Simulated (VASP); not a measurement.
Set up this calculation in VASP 6.6.1, as the native input.

* Task: electric field gradients
* Functional: LDA
* Potentials or basis: VASP PAW LDA potentials, release 64 (Ga_d)
* Cutoff: 520 eV
* k mesh: 12 × 12 × 10
* Occupations: fermi-dirac, width 0.08 eV
* Spin: no spin polarisation
* Dipole correction: no
* Further INCAR settings: ALGO = Normal; EDIFF = 1e-08; NBANDS = 20

The structure of Ga lies in POSCAR:

```
Ga
1.0
    1.4203998576     -3.9820175319      0.0000000000
    1.4203998576      3.9820175319      0.0000000000
    0.0000000000      0.0000000000      3.1052879646
Ga
2
Direct
    0.8670000000      0.1330000000      0.2500000000
    0.1330000000      0.8670000000      0.7500000000
```

These files were run (other wordings do the same):

INCAR

```
SYSTEM = Ga
ALGO = Normal
EDIFF = 1E-8
ENCUT = 520
GGA = CA
ISIF = 2
ISMEAR = -1
LASPH = .True.
LCHARG = .False.
LEFG = .True.
LREAL = .False.
LWAVE = .False.
NBANDS = 20
NELM = 100
PREC = Accurate
SIGMA = 0.08
```

KPOINTS

```
k-points
0
Gamma
  12 12 10
  0 0 0
```

Potentials or basis: VASP PAW LDA potentials, release 64 (Ga_d).

Launch:

```console
$ cat potpaw_LDA.64/Ga_d/POTCAR > POTCAR
$ mpirun -np 1 vasp_std > vasp.out
```

Results of the run:

The pressure is -0.5 GPa. The largest force is 0.214 eV/Å, the band gap on the k mesh is zero (bands 13 and 14 overlap by 9.80 eV) and the largest electric field gradient by atom is Ga -29.0 V/Å².

Caveat: without QUAD_EFG the Cq values of the log hold for a quadrupole moment of 1 mb, not for the nuclei.

Run time: 120 s on 1 thread of Intel(R) Xeon(R) Platinum 8259CL CPU @ 2.50GHz (Skylake/Cascade Lake), on a shared host, peak memory 0.26 GiB.
